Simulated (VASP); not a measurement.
# Al (Fm-3m) in VASP: single point with PBE+D3(BJ)

Aim: the single point of Al with PBE+D3(BJ).

Program: VASP 6.6.1. These are calculated values, not measurements. Logs are shortened: lines on timing, memory, paths and dates and some standing lists are left out, and cuts for length are marked.

## Step 1: The cell of the first run

It takes space group Fm-3m (No. 225, cubic). The conventional cell has a = 3.982 Å, b = 3.982 Å, c = 3.982 Å, α = 90.00°, β = 90.00°, γ = 90.00°. Al (site symmetry m-3m) has 12 Al at 2.82 Å within 3.7 Å.

## Step 2: Single point, PBE+D3(BJ)

File INCAR:

```
PREC = Accurate
ENCUT = 500
EDIFF = 1E-6
ISMEAR = 0
SIGMA = 0.1
LREAL = False
LASPH = True
NELM = 120
ALGO = Normal
ISIF = 2
LWAVE = False
LCHARG = False
GGA = PE
IVDW = 12
NBANDS = 8
GGA_COMPAT = False
```

File KPOINTS:

```
Automatic mesh
0
Gamma
  18 18 18
```

File POSCAR:

```
Al
1.0
    0.0000000000      1.9908850012      1.9908850012
    1.9908850012      0.0000000000      1.9908850012
    1.9908850012      1.9908850012      0.0000000000
Al
1
Direct
    0.0000000000      0.0000000000      0.0000000000
```

Potentials or basis: VASP PAW PBE potentials, release 64 (Al).

Started as:

```sh
$ cat potpaw_PBE.64/Al/POTCAR > POTCAR
$ mpirun -np 1 vasp_std > vasp.out
```

OUTCAR:

```text
PREC = Accurate
   ENCUT = 500
   EDIFF = 1E-6
   ISMEAR = 0
   LREAL = False
   LASPH = True
   NELM = 120
   ISIF = 2
   GGA = PE
   IVDW = 12
 IVDW          = 12

 ion  position               nearest neighbor table
   1  0.000  0.000  0.000-

  LATTYP: Found a face centered cubic cell.
 ALAT       =     3.9817700024

  Lattice vectors:

 A1 = (   0.0000000000,   1.9908850012,   1.9908850012)
 A2 = (   1.9908850012,   0.0000000000,   1.9908850012)
 A3 = (   1.9908850012,   1.9908850012,   0.0000000000)

Analysis of symmetry for initial positions (statically):
=====================================================================
 Subroutine PRICEL returns:
 Original cell was already a primitive cell.

 Routine SETGRP: Setting up the symmetry group for a
 face centered cubic supercell.

 Subroutine GETGRP returns: Found 48 space group operations
 (whereof 48 operations were pure point group operations)
 out of a pool of 48 trial point group operations.

The static configuration has the point symmetry O_h .

Analysis of symmetry for dynamics (positions and initial velocities):
=====================================================================
 Subroutine PRICEL returns:
 Original cell was already a primitive cell.

 Routine SETGRP: Setting up the symmetry group for a
 face centered cubic supercell.

 Subroutine GETGRP returns: Found 48 space group operations
 (whereof 48 operations were pure point group operations)
 out of a pool of 48 trial point group operations.

The dynamic configuration has the point symmetry O_h .

 Subroutine INISYM returns: Found 48 space group operations
 (whereof 48 operations are pure point group operations),
 and found     1 'primitive' translations

----------------------------------------------------------------------------------------

                                     Primitive cell

  volume of cell :      15.7822

  direct lattice vectors                    reciprocal lattice vectors
     0.000000000  1.990885001  1.990885001    -0.251144591  0.251144591  0.251144591
     1.990885001  0.000000000  1.990885001     0.251144591 -0.251144591  0.251144591
     1.990885001  1.990885001  0.000000000     0.251144591  0.251144591 -0.251144591

  length of vectors
     2.815536570  2.815536570  2.815536570     0.434995192  0.434995192  0.434995192

  position of ions in fractional coordinates (direct lattice)
     0.000000000  0.000000000  0.000000000

  ion indices of the primitive-cell ions
   primitive index   ion index
                 1           1

----------------------------------------------------------------------------------------

 KPOINTS: Automatic mesh

Automatic generation of k-mesh.
 Grid dimensions read from file:
 generate k-points for:   18   18   18

 Generating k-lattice:

  Cartesian coordinates                     Fractional coordinates (reciprocal lattice)
    -0.013952477  0.013952477  0.013952477     0.055555556  0.000000000  0.000000000
     0.013952477 -0.013952477  0.013952477     0.000000000  0.055555556  0.000000000
     0.013952477  0.013952477 -0.013952477     0.000000000  0.000000000  0.055555556

  Length of vectors
     0.024166400  0.024166400  0.024166400

  Shift w.r.t. Gamma in fractional coordinates (k-lattice)
     0.000000000  0.000000000  0.000000000

 Subroutine IBZKPT returns following result:
 ===========================================

 Found    195 irreducible k-points:

 Following reciprocal coordinates:
            Coordinates               Weight
  0.000000  0.000000  0.000000      1.000000
  0.055556  0.000000  0.000000      8.000000
  0.111111  0.000000  0.000000      8.000000
  0.166667  0.000000  0.000000      8.000000
  0.222222  0.000000  0.000000      8.000000
  0.277778  0.000000  0.000000      8.000000
[... 16 lines left out ...]
 -0.277778  0.055556  0.000000     24.000000
 -0.222222  0.055556  0.000000     24.000000
 [... further k-points ...]
   k-points           NKPTS =    195   k-points in BZ     NKDIM =    195   number of bands    NBANDS=      8
   number of dos      NEDOS =    301   number of ions     NIONS =      1
   total plane-waves  NPLWV =  13824
   dimension x,y,z NGX =    24 NGY =   24 NGZ =   24
   dimension x,y,z NGXF=    48 NGYF=   48 NGZF=   48
   ions per type =               1
   NGX,Y,Z   is equivalent  to a cutoff of  14.17, 14.17, 14.17 a.u.
   NGXF,Y,Z  is equivalent  to a cutoff of  28.34, 28.34, 28.34 a.u.
 SYSTEM =  unknown system
   PREC   = accura    normal or accurate (medium, high low for compatibility)
   ISTART =      0    job   : 0-new  1-cont  2-samecut
   ICHARG =      2    charge: 1-file 2-atom 10-const
   ISPIN  =      1    spin polarized calculation?
   LNONCOLLINEAR =      F non collinear calculations
   LSORBIT =      F    spin-orbit coupling
   LASPH  =      T    aspherical Exc in radial PAW
   ENCUT  =  500.0 eV  36.75 Ry    6.06 a.u.   5.13  5.13  5.13*2*pi/ulx,y,z
   NELM   =    120;   NELMIN=  2; NELMDL= -5     # of ELM steps
   EDIFF  = 0.1E-05   stopping-criterion for ELM
   LREAL  =      F    real-space projection
   EDIFFG = 0.1E-04   stopping-criterion for IOM
   NSW    =      0    number of steps for IOM
   IBRION =     -1    ionic relax: 0-MD 1-quasi-New 2-CG
   NFREE  =      0    steps in history (QN), initial steepest desc. (CG)
   ISIF   =      2    stress and relaxation
   ISYM   =      2    0-nonsym 1-usesym 2-fastsym
   POTIM  = 0.5000    time-step for ionic-motion
   TEBEG  =    0.0;   TEEND  =   0.0 temperature during run
   PSTRESS=    0.0 pullay stress
   NELECT =       3.0000    total number of electrons
   NUPDOWN=      -1.0000    fix difference up-down
   EMIN   =  10.00;   EMAX   =-10.00  energy-range for DOS
   EFERMI =   0.00;   METHOD = LEGACY
   ISMEAR =     0;   SIGMA  =   0.10  broadening in eV -4-tet -1-fermi 0-gaus
   EFERMI_NEDOS =   21; number of points for ismear=-14 and -15
   IALGO  =     38    algorithm
   IMIX   =      4    mixing-type and parameters
     AMIX     =   0.40;   BMIX     =  1.00
     AMIX_MAG =   1.60;   BMIX_MAG =  1.00
  volume/ion in A,a.u.               =      15.78       106.50
  Fermi-wavevector in a.u.,A,eV,Ry     =   0.941295  1.778790 12.055255  0.886036
  Thomas-Fermi vector in A             =   2.068792
   LORBIT       =      0    0 simple, 1 ext, 2 COOP (PROOUT), +10 PAW based schemes
   GGA     = PE    functional components
   LHFCALC =     F    Hartree Fock is set to
   AEXX    =    0.0000 exact exchange contribution
   IVDW    =    12    specifies the selected vdW correction
   LEPSILON=     F    determine dielectric tensor
   LRPA    =     F    only Hartree local field effects (RPA)
 non-spin polarized calculation
 Gauss-broadening in eV      SIGMA  =   0.10
  energy-cutoff  :      500.00
  volume of cell :       15.78
 maximum number of plane-waves:       412
 NGX is ok and might be reduce to    24

 number of electron       3.0000000 magnetization

 Free energy of the ion-electron system (eV)
  ---------------------------------------------------
  ext. energy  EPLUGINS =         0.00000000
  ---------------------------------------------------
  free energy    TOTEN  =        -3.73658766 eV

  energy without entropy =       -3.73365053  energy(sigma->0) =       -3.73511910

 E-fermi :   8.4676     XC(G=0): -10.3585

 val. band max:        8.4666898881   @ k =  -0.4444   0.3333   0.1111
 cond. band min:       8.4925814152   @ k =  -0.2222   0.3889   0.1667
 fundamental gap:      0.0258915271
 Fermi energy:         8.4675524025

 k-point     1 :       0.0000    0.0000    0.0000
  band No.  band energies     occupation
      1      -2.9733      2.00000
      2      21.3411      0.00000
      3      21.3411      0.00000
      4      21.3411      0.00000
      5      23.1763      0.00000
      6      23.1763      0.00000
      7      23.1763      0.00000
      8      25.2642      0.00000

 k-point     2 :       0.0556    0.0000    0.0000
  band No.  band energies     occupation
      1      -2.8869      2.00000
      2      19.8459      0.00000
      3      21.0670      0.00000
      4      21.0670      0.00000
      5      23.5873      0.00000
      6      23.5873      0.00000
      7      23.6778      0.00000
      8      26.1959      0.00000

 k-point     3 :       0.1111    0.0000    0.0000
  band No.  band energies     occupation
      1      -2.6279      2.00000
      2      17.5781      0.00000
      3      20.5816      0.00000
      4      20.5816      0.00000
      5      23.6941      0.00000
      6      24.4584      0.00000
      7      24.4584      0.00000
      8      26.8208      0.00000

 k-point     4 :       0.1667    0.0000    0.0000
  band No.  band energies     occupation
      1      -2.1974      2.00000
      2      15.2863      0.00000
      3      20.1441      0.00000
      4      20.1441      0.00000
      5      23.5064      0.00000
      6      25.0661      0.00000
      7      25.0661      0.00000
      8      26.1546      0.00000

 k-point     5 :       0.2222    0.0000    0.0000
  band No.  band energies     occupation
      1      -1.5971      2.00000
      2      13.0706      0.00000
      3      19.8186      0.00000
      4      19.8186      0.00000
      5      23.3182      0.00000
      6      24.1905      0.00000
      7      24.1905      0.00000
      8      27.1906      0.00000
[... 177 lines left out ...]
 k-point    22 :      -0.3333    0.0556    0.0000
  band No.  band energies     occupation
      1       0.5255      2.00000
      2       8.4203      1.49642
      3      17.8531      0.00000
      4      20.7912      0.00000
      5      20.8720      0.00000
      6      22.3340      0.00000
      7      23.9122      0.00000
      8      26.8624      0.00000

 k-point    23 :      -0.2778    0.0556    0.0000
  band No.  band energies     occupation
      1      -0.4609      2.00000
      2      10.3536      0.00000
      3      17.8720      0.00000
      4      20.8302      0.00000
      5      21.7337      0.00000
      6      23.2139      0.00000
      7      23.8735      0.00000
      8      27.6752      0.00000

 k-point    24 :      -0.2222    0.0556    0.0000
  band No.  band energies     occupation
      1      -1.2837      2.00000
      2      12.4129      0.00000
      3      18.0379      0.00000
      4      20.9626      0.00000
      5      22.7605      0.00000
      6      23.8439      0.00000
      7      24.3167      0.00000
      8      26.5594      0.00000

 [... further k-points ...]

------------------------ aborting loop because EDIFF is reached ----------------------------------------

 Edisp (eV)   -0.35225

 E8    (eV) :    -0.1576

  FORCE on cell =-STRESS in cart. coord.  units (eV):
  Direction    XX          YY          ZZ          XY          YZ          ZX
  --------------------------------------------------------------------------------------
  -------------------------------------------------------------------------------------
  Total      -0.00093    -0.00093    -0.00093     0.00000     0.00000     0.00000
  in kB      -0.09431    -0.09431    -0.09431     0.00000     0.00000     0.00000
  external pressure =       -0.09 kB  Pullay stress =        0.00 kB

 VOLUME and BASIS-vectors are now :
 -----------------------------------------------------------------------------
  energy-cutoff  :      500.00
  volume of cell :       15.78
      direct lattice vectors                 reciprocal lattice vectors
     0.000000000  1.990885001  1.990885001    -0.251144591  0.251144591  0.251144591
     1.990885001  0.000000000  1.990885001     0.251144591 -0.251144591  0.251144591
     1.990885001  1.990885001  0.000000000     0.251144591  0.251144591 -0.251144591

 POSITION                                       TOTAL-FORCE (eV/Angst)
 -----------------------------------------------------------------------------------
      0.00000      0.00000      0.00000         0.000000      0.000000      0.000000
 -----------------------------------------------------------------------------------
    total drift:                                0.000000     -0.000000     -0.000000

  FREE ENERGIE OF THE ION-ELECTRON SYSTEM (eV)
  ---------------------------------------------------
  free  energy   TOTEN  =        -4.0888399566 eV

  energy  without entropy=       -4.0859028268  energy(sigma->0) =       -4.08737139
```

It took 14 s on 1 thread of Intel Xeon (Emerald Rapids), shared host; peak memory 0.15 GiB.

Results:

* Free energy: -4.0888 eV
* Pressure: 0.0 GPa
* Band gap on the k mesh: zero (an odd number of electrons rules out a gap without spin polarisation)
* Dispersion energy per atom: -0.352 eV

The gap in the log of VASP goes by the Fermi energy; the results here count the filled bands.